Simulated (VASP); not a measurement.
Write the native input for VASP 6.6.1 that does the following.

| Property | Result |
| --- | --- |
| Task | single point |
| Functional | PBE |
| Potentials or basis | VASP PAW PBE potentials, release 64 (As, Se) |
| Cutoff | 520 eV |
| k mesh | 8 × 8 × 8 |
| Occupations | gaussian, width 0.1 eV |
| Spin | no spin polarisation |
| Dipole correction | no |
| k mesh for the DOS | 12 × 12 × 12 |
| Occupations for the DOS | tetrahedron |
| Further INCAR settings | ALGO = Normal; EDIFF = 1e-07 |

The system is AsSe2.

```
CELL_PARAMETERS angstrom
0.00000 3.99759 3.99759
3.99759 0.00000 3.99759
3.99759 3.99759 0.00000
ATOMIC_POSITIONS crystal
As 0.00000 0.00000 0.00000
As 0.25000 0.25000 0.25000
Se 0.62500 0.12500 0.62500
Se 0.62500 0.62500 0.12500
Se 0.12500 0.62500 0.62500
Se 0.62500 0.62500 0.62500
```

The input as run:

POSCAR

```
AsSe2
1.0
    0.0000000000      3.9975940677      3.9975940677
    3.9975940677      0.0000000000      3.9975940677
    3.9975940677      3.9975940677      0.0000000000
As Se
2 4
Direct
    0.0000000000      0.0000000000      0.0000000000
    0.2500000000      0.2500000000      0.2500000000
    0.6250000000      0.1250000000      0.6250000000
    0.6250000000      0.6250000000      0.1250000000
    0.1250000000      0.6250000000      0.6250000000
    0.6250000000      0.6250000000      0.6250000000
```

INCAR.step1

```
  PREC = Accurate
  ENCUT = 520
  EDIFF = 1E-7
  ISMEAR = 0
  SIGMA = 0.1
  LREAL = F
  LASPH = T
  NELM = 80
  ALGO = Normal
  ISIF = 2
  LWAVE = F
  LCHARG = T
  GGA = PE
  NBANDS = 26
```

KPOINTS.step1

```
Automatic mesh
0
Gamma
  8 8 8
```

INCAR.step2

```
  PREC = Accurate
  ENCUT = 520
  EDIFF = 1E-7
  ISMEAR = -5
  SIGMA = 0.1
  LREAL = F
  LASPH = T
  NELM = 80
  ALGO = Normal
  ISIF = 2
  LWAVE = F
  LCHARG = F
  GGA = PE
  LORBIT = 11
  NEDOS = 1001
  ICHARG = 11
```

KPOINTS.step2

```
Automatic mesh
0
Gamma
  12 12 12
```

Potentials or basis: VASP PAW PBE potentials, release 64 (As, Se).

Command:

```console
$ cat potpaw_PBE.64/As/POTCAR potpaw_PBE.64/Se/POTCAR > POTCAR
$ cp INCAR.step1 INCAR
$ cp KPOINTS.step1 KPOINTS
$ mpirun -np 1 vasp_std > vasp.out
$ cp INCAR.step2 INCAR
$ cp KPOINTS.step2 KPOINTS
$ mpirun -np 1 vasp_std > vasp.out
```

Results of the run:

```json
{
 "Valence electrons inside the program's atomic spheres": "As 2.50; Se 3.65"
}
```

It took 3.2 min on 1 thread of AMD EPYC 7R13 Processor (Zen 3), with other jobs on the host, peak memory 0.32 GiB.
